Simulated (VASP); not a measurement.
## Al4O: single point with PBE

Al4O, a slab with vacuum:

```
Al O
1.0
     2.85676    0.00000    0.00000
     0.00000    4.04007    0.00000
     0.00000    0.00000   19.74328
Al O
4 1
Direct
  0.50000 0.50000 0.20260
  0.00000 0.00000 0.27495
  0.50000 0.50000 0.34955
  0.00000 0.00000 0.41752
  0.00000 0.00000 0.50186
```

```
Program                : VASP 6.6.1
Task                   : single point
Functional             : PBE
Potentials or basis    : VASP PAW PBE potentials, release 64 (Al, O)
Cutoff                 : 520 eV
k mesh                 : 9 × 7 × 1
Occupations            : gaussian, width 0.1 eV
Spin                   : no spin polarisation
Dipole correction      : yes
Further INCAR settings : ALGO = Normal; EDIFF = 1e-06; NBANDS = 17; NELMDL = -8
```

```yaml
Largest_force: 0.441 eV/Å
Band_gap_on_the_k_mesh: zero (bands 9 and 10 overlap by 0.83 eV)
```

Forces in eV/Å, atoms in the order of the input:
```
Al   0.000  0.000  0.441
Al   0.000  0.000 -0.288
Al   0.000  0.000 -0.245
Al   0.000  0.000  0.032
O    0.000  0.000  0.060
```

Levels at points of the mesh, in eV from the Fermi level:
```tsv
k point	band 7	band 8	band 9	band 10	band 11	band 12
(0.00, 0.00, 0.00)	-0.86	-0.48	0.31	0.34	0.70	2.38
```

Run time: 4.3 min on 1 thread of Intel(R) Xeon(R) Processor (Emerald Rapids), with other jobs on the host, peak memory 0.33 GiB.
